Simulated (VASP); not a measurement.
# SiC (P6_3mc) in VASP: notebook

SiC is run at these levels: LDA; tasks: elastic constants.

Everything below comes from runs of VASP 6.6.1. Logs are shortened: lines on timing, memory, paths and dates and some standing lists are left out, and cuts for length are marked.

## (1) The cell of the first run

It takes space group P6_3mc (No. 186, hexagonal). Conventional cell: a = 2.998 Å, b = 2.998 Å, c = 4.918 Å, α = 90.00°, β = 90.00°, γ = 120.00°. Within 2.4 Å of Si (site symmetry 3m) lie 4 C at 1.84 to 1.85 Å. Within 2.4 Å of C (site symmetry 3m) lie 4 Si at 1.84 to 1.85 Å.

## (2) Elastic constants, LDA

INCAR

```
SYSTEM = SiC
PREC     = Accurate       ! precision mode
ENCUT    = 600            ! plane-wave cutoff, eV
EDIFF    = 1E-8           ! SCF threshold, eV
ISMEAR   = 0              ! smearing method
SIGMA    = 0.01           ! smearing width, eV
LREAL    = .FALSE.        ! projectors in reciprocal space
LASPH    = .TRUE.         ! aspherical terms in the spheres
NELM     = 80             ! most SCF steps
ALGO     = Normal         ! electronic algorithm
ISIF     = 3              ! what is computed and relaxed
LWAVE    = .FALSE.        ! write WAVECAR
LCHARG   = .TRUE.         ! write CHGCAR
IBRION   = 6              ! ionic algorithm
NFREE    = 2            
POTIM    = 0.015          ! step
NSW      = 1              ! ionic steps
```

KPOINTS

```
Automatic mesh
0
G
  8 8 6
  0 0 0
```

POSCAR

```
SiC
1.0
    2.9981874674      0.0000000000      0.0000000000
   -1.4990937337      2.5965065120      0.0000000000
    0.0000000000      0.0000000000      4.9177031311
Si C
2 2
Direct
    0.3333333333      0.6666666667      0.0046098365
    0.6666666667      0.3333333333      0.5046098365
    0.3333333333      0.6666666667      0.3803901635
    0.6666666667      0.3333333333      0.8803901635
```

Potentials or basis: VASP PAW LDA potentials, release 64 (Si, C).

The run is started by

```
$ cat potpaw_LDA.64/Si/POTCAR potpaw_LDA.64/C/POTCAR > POTCAR
$ mpirun -np 1 vasp_std > vasp.out
```

OUTCAR:

```text
SYSTEM = SiC
   PREC = Accurate
   ENCUT = 600
   EDIFF = 1E-8
   ISMEAR = 0
   LREAL = .FALSE.
   LASPH = .TRUE.
   NELM = 80
   ISIF = 3
   IBRION = 6
   NFREE = 2
   POTIM = 0.015
   NSW = 1

 ion  position               nearest neighbor table
   1  0.333  0.667  0.005-   4 1.84   4 1.84   4 1.84   3 1.85   2 3.01   2 3.01   2 3.01   2 3.01
                             2 3.01   2 3.01
   2  0.667  0.333  0.505-   3 1.84   3 1.84   3 1.84   4 1.85   1 3.01   1 3.01   1 3.01   1 3.01
                             1 3.01   1 3.01
   3  0.333  0.667  0.380-   2 1.84   2 1.84   2 1.84   1 1.85
   4  0.667  0.333  0.880-   1 1.84   1 1.84   1 1.84   2 1.85

  LATTYP: Found a hexagonal cell.
 ALAT       =     2.9981874674
 C/A-ratio  =     1.6402253643

  Lattice vectors:

 A1 = (   2.9981874674,   0.0000000000,   0.0000000000)
 A2 = (  -1.4990937337,   2.5965065120,   0.0000000000)
 A3 = (   0.0000000000,   0.0000000000,   4.9177031311)

Analysis of symmetry for initial positions (statically):
=====================================================================
 Subroutine PRICEL returns:
 Original cell was already a primitive cell.

 Routine SETGRP: Setting up the symmetry group for a
 hexagonal supercell.

 Subroutine GETGRP returns: Found 12 space group operations
 (whereof  6 operations were pure point group operations)
 out of a pool of 24 trial point group operations.

The static configuration has the point symmetry C_3v.
 The point group associated with its full space group is C_6v.

Analysis of symmetry for dynamics (positions and initial velocities):
=====================================================================
 Subroutine PRICEL returns:
 Original cell was already a primitive cell.

 Routine SETGRP: Setting up the symmetry group for a
 hexagonal supercell.

 Subroutine GETGRP returns: Found 12 space group operations
 (whereof  6 operations were pure point group operations)
 out of a pool of 24 trial point group operations.

The dynamic configuration has the point symmetry C_3v.
 The point group associated with its full space group is C_6v.

 Subroutine INISYM returns: Found 12 space group operations
 (whereof  6 operations are pure point group operations),
 and found     1 'primitive' translations

----------------------------------------------------------------------------------------

                                     Primitive cell

  volume of cell :      38.2834

  direct lattice vectors                    reciprocal lattice vectors
     2.998187467  0.000000000  0.000000000     0.333534848  0.192566434  0.000000000
    -1.499093734  2.596506512  0.000000000     0.000000000  0.385132868  0.000000000
     0.000000000  0.000000000  4.917703131     0.000000000  0.000000000  0.203346964

  length of vectors
     2.998187467  2.998187467  4.917703131     0.385132868  0.385132868  0.203346964

  position of ions in fractional coordinates (direct lattice)
     0.333333333  0.666666667  0.004609837
     0.666666667  0.333333333  0.504609837
     0.333333333  0.666666667  0.380390164
     0.666666667  0.333333333  0.880390164

  ion indices of the primitive-cell ions
   primitive index   ion index
                 1           1
                 2           2
                 3           3
                 4           4

[... 129 lines left out ...]
  Total        3.6499577      3.6499577      3.6557625      0.0000000      0.0000000      0.0000000
  in kB      152.7523504    152.7523504    152.9952871      0.0000000      0.0000000      0.0000000
  external PRESSURE =     152.8333293 kB  Pullay stress =       0.0000000 kB
[... 95 lines left out ...]
  FREE ENERGIE OF THE ION-ELECTRON SYSTEM (eV)
  ---------------------------------------------------
  free  energy   TOTEN  =       -33.0959772286 eV

  energy  without entropy=      -33.0959772286  energy(sigma->0) =      -33.09597723

[... ionic steps 4 to 18 ...]

--------------------------------------- Ionic step       19  -------------------------------------------

 number of electron      15.9999998 magnetization

------------------------ aborting loop because EDIFF is reached ----------------------------------------
[... 71 lines left out ...]
--------------------------------------- Ionic step       21  -------------------------------------------

 number of electron      15.9999999 magnetization

 Free energy of the ion-electron system (eV)
  ---------------------------------------------------
  ext. energy  EPLUGINS =         0.00000000
  ---------------------------------------------------
  free energy    TOTEN  =       -33.16627158 eV

  energy without entropy =      -33.16627158  energy(sigma->0) =      -33.16627158

 E-fermi :   9.2325     XC(G=0): -11.8834

 val. band max:        9.1465505001   @ k =   0.0000   0.0000   0.0000
 cond. band min:      11.3850551329   @ k =   0.3750   0.2500   0.0000
 fundamental gap:      2.2385046328
 Fermi energy:         9.2324814908

 k-point     1 :       0.0000    0.0000    0.0000
  band No.  band energies     occupation
      1      -6.9810      2.00000
      2      -3.0495      2.00000
      3      -0.0699      2.00000
      4       7.7871      2.00000
      5       7.7871      2.00000
      6       8.9670      2.00000
      7       9.1466      2.00000
      8       9.1466      2.00000
      9      14.5486      0.00000
     10      16.1482      0.00000
     11      16.1482      0.00000
     12      16.1525      0.00000
[... 331 lines left out ...]
 k-point    24 :       0.3750    0.0000    0.3333
  band No.  band energies     occupation
      1      -3.9872      2.00000
      2      -2.5518      2.00000
      3       1.2792      2.00000
      4       2.6267      2.00000
      5       4.8979      2.00000
      6       6.3016      2.00000
      7       7.2534      2.00000
      8       7.3737      2.00000
      9      12.3586      0.00000
     10      13.1907      0.00000
     11      15.1582      0.00000
     12      16.7867      0.00000

 [... further k-points ...]

------------------------ aborting loop because EDIFF is reached ----------------------------------------

  FORCE on cell =-STRESS in cart. coord.  units (eV):
  Direction    XX          YY          ZZ          XY          YZ          ZX
  --------------------------------------------------------------------------------------
  -------------------------------------------------------------------------------------
  Total        3.5421934      3.5421934      3.8804648     -0.0000000     -0.0000000      0.0000000
  in kB      148.2423700    148.2423699    162.3991759     -0.0000000     -0.0000000      0.0000000
  external PRESSURE =     152.9613053 kB  Pullay stress =       0.0000000 kB
[... 19 lines left out ...]
  FREE ENERGIE OF THE ION-ELECTRON SYSTEM (eV)
  ---------------------------------------------------
  free  energy   TOTEN  =       -33.1662715758 eV

  energy  without entropy=      -33.1662715758  energy(sigma->0) =      -33.16627158

 INTERNAL STRAIN TENSORS FROM STRAINED CELLS
 ============================================

 INTERNAL STRAIN TENSOR FOR ION    1 for displacements in x,y,z  (eV/Angst):
          X           Y           Z          XY          YZ          ZX
  --------------------------------------------------------------------------------
  x     0.00000     0.00000     0.00000   -11.16774     0.00000    -8.04359
  y   -11.19467    11.21444     0.00000    -0.00001    -8.03100    -0.00001
  z    -7.31193    -7.31964    14.27426    -0.00092    -0.00697    -0.00002

 INTERNAL STRAIN TENSORS FROM DISPLACED ATOMS
 ============================================

 INTERNAL STRAIN TENSOR FOR ION    1 for displacements in x,y,z  (eV/Angst):
          X           Y           Z          XY          YZ          ZX
  --------------------------------------------------------------------------------
  x    -0.00000     0.00000     0.00000   -11.17497     0.00000    -8.04434
  y   -11.17497    11.17497     0.00000     0.00000    -8.04434     0.00000
  z    -7.29472    -7.29472    14.21098     0.00000     0.00000     0.00000

 INTERNAL STRAIN TENSOR FOR ION    4 for displacements in x,y,z  (eV/Angst):
          X           Y           Z          XY          YZ          ZX
  --------------------------------------------------------------------------------
  x     0.00000     0.00000     0.00000    12.93843     0.00000     8.04322
  y    12.93843   -12.93843     0.00000    -0.00000     8.04322     0.00000
  z     7.29604     7.29604   -14.21290    -0.00000     0.00000     0.00000

 Eigenvectors and eigenvalues of the dynamical matrix
 ----------------------------------------------------

   1 f  =   26.994454 THz   169.611155 2PiTHz  900.438055 cm-1   111.640040 meV
             X         Y         Z           dx          dy          dz
     -0.000000  1.731004  0.022670    -0.000000   -0.000000    0.043102
      1.499094  0.865502  2.481521    -0.000000   -0.000000   -0.043102
     -0.000000  1.731004  1.870646     0.000000    0.000000   -0.705792
      1.499094  0.865502  4.329497     0.000000    0.000000    0.705792
[... 71 lines left out ...]
  12 f/i=    0.001487 THz     0.009340 2PiTHz    0.049586 cm-1     0.006148 meV
             X         Y         Z           dx          dy          dz
     -0.000000  1.731004  0.022670    -0.000000   -0.000000    0.591772
      1.499094  0.865502  2.481521    -0.000000   -0.000000    0.591772
     -0.000000  1.731004  1.870646    -0.000000   -0.000000    0.387047
      1.499094  0.865502  4.329497    -0.000000   -0.000000    0.387047

--------------------------------------------------------------------------------------------------------

 ELASTIC MODULI CONTR FROM IONIC RELAXATION (kBar)
 Direction    XX          YY          ZZ          XY          YZ          ZX
 --------------------------------------------------------------------------------
 XX        -826.5598    402.7281    412.8277     -0.0000     -0.0000      0.0000
 YY         402.7281   -826.5598    412.8277     -0.0000      0.0000     -0.0000
 ZZ         412.8277    412.8277   -804.2189      0.0000      0.0000      0.0000
 XY          -0.0000     -0.0000      0.0000   -614.6440      0.0000     -0.0000
 YZ          -0.0000      0.0000      0.0000      0.0000   -238.9974      0.0000
 ZX           0.0000     -0.0000      0.0000     -0.0000      0.0000   -238.9975
 --------------------------------------------------------------------------------

 TOTAL ELASTIC MODULI (kBar)
 Direction    XX          YY          ZZ          XY          YZ          ZX
 --------------------------------------------------------------------------------
 XX        5797.0550   1529.8091    857.6360     -0.0000     -0.0000      0.0000
 YY        1529.8091   5797.0550    857.6360     -0.0000      0.0000     -0.0000
 ZZ         857.6360    857.6360   6309.3082      0.0000      0.0000      0.0000
 XY          -0.0000     -0.0000      0.0000   2133.6230      0.0000     -0.0000
 YZ          -0.0000      0.0000      0.0000      0.0000   1586.1652      0.0000
 ZX           0.0000     -0.0000      0.0000     -0.0000      0.0000   1586.1652
 --------------------------------------------------------------------------------
```

Run time: 3.2 min. Hardware: 1 thread of Intel Xeon 6975P-C (Granite Rapids), shared host; peak memory 0.31 GiB.

Results:

* Voigt bulk modulus: 286 GPa
* Highest phonon frequency at Γ, LO-TO splitting left out: 900 cm⁻¹

Phonon frequencies in cm⁻¹ (negative: imaginary):
```
              q point                                frequencies
(0.000, 0.000, 0.000)  0 0 0 255 255 630 824 829 829 856 856 900
```

Elastic tensor in Voigt notation (GPa, in the Cartesian axes of the cell as first typed):
```
595 168 101   0   0   0
168 595 101   0   0   0
101 101 646   0   0   0
  0   0   0 159   0   0
  0   0   0   0 159   0
  0   0   0   0   0 213
```

Clamped-ion elastic tensor (GPa):
```
678 128  60   0   0   0
128 678  60   0   0   0
 60  60 727   0   0   0
  0   0   0 183   0   0
  0   0   0   0 183   0
  0   0   0   0   0 275
```

On the elastic constants: the cell is under a pressure of 15.3 GPa, the mean of the first three numbers on the first "in kB" line of OUTCAR. By the convention of its IBRION = 6 tables, VASP leaves the pressure out of the nine constants of the upper-left block (C11, C12, …, C33). The slopes of stress against strain, which give the moduli and decide stability, include it. So 15.3 GPa was added to those nine, and the others, such as C44, are unchanged. That makes C11 595 GPa in place of 580, and the Voigt bulk modulus 286 GPa in place of 271. The table in the OUTCAR excerpt is as VASP printed it.

Caveat: the cell is under stress, which shifts elastic constants.

## (3) Elastic constants, LDA

This run uses another cell than the first one, of 9.75 Å³/atom, 1.018 times its volume.

INCAR

```
SYSTEM = SiC
  ALGO = Normal
  EDIFF = 1E-8
  ENCUT = 600
  IBRION = 6
  ISIF = 3
  ISMEAR = 0
  LASPH = .TRUE.
  LCHARG = .FALSE.
  LREAL = .FALSE.
  LWAVE = .FALSE.
  NELM = 80
  NFREE = 2
  NSW = 1
  POTIM = 0.015
  PREC = Accurate
  SIGMA = 0.01
```

KPOINTS

```
k-points
0
G
  8 8 6
  0 0 0
```

POSCAR

```
SiC
1.0
    3.0161093081      0.0000000000      0.0000000000
   -1.5080546541      2.6120272814      0.0000000000
    0.0000000000      0.0000000000      4.9478888581
Si C
2 2
Direct
    0.3333333333      0.6666666667      0.0046057186
    0.6666666667      0.3333333333      0.5046057186
    0.3333333333      0.6666666667      0.3803942814
    0.6666666667      0.3333333333      0.8803942814
```

Potentials or basis: VASP PAW LDA potentials, release 64 (Si, C).

The run is started by

```
$ cat potpaw_LDA.64/Si/POTCAR potpaw_LDA.64/C/POTCAR > POTCAR
$ mpirun -np 1 vasp_std > vasp.out
```

Wall time 3.4 min (1 thread of Intel Xeon 6975P-C (Granite Rapids), shared host); peak memory 0.3 GiB.

Results (log left out):

```yaml
Voigt_bulk_modulus: 268 GPa
Highest_phonon_frequency_at_Γ_LO-TO_splitting_left_out: 882 cm⁻¹
```

Phonon frequencies in cm⁻¹ (negative: imaginary):
```csv
q point,frequencies
"(0.000, 0.000, 0.000)",0 0 0 256 256 620 808 810 810 839 839 882
```

Elastic tensor in Voigt notation (GPa, in the Cartesian axes of the cell as first typed):
```
572 151  87   0   0   0
151 572  87   0   0   0
 87  87 621   0   0   0
  0   0   0 158   0   0
  0   0   0   0 158   0
  0   0   0   0   0 211
```

Clamped-ion elastic tensor (GPa):
```
644 115  52   0   0   0
115 644  52   0   0   0
 52  52 689   0   0   0
  0   0   0 179   0   0
  0   0   0   0 179   0
  0   0   0   0   0 264
```

On the elastic constants: here the cell is under a pressure of 10.3 GPa, so 10.3 GPa was added to the nine constants of the upper-left block (C11, C12, …, C33). That makes C11 572 GPa in place of 562, and the Voigt bulk modulus 268 GPa in place of 258.

Caveat: the cell is under stress, which shifts elastic constants.
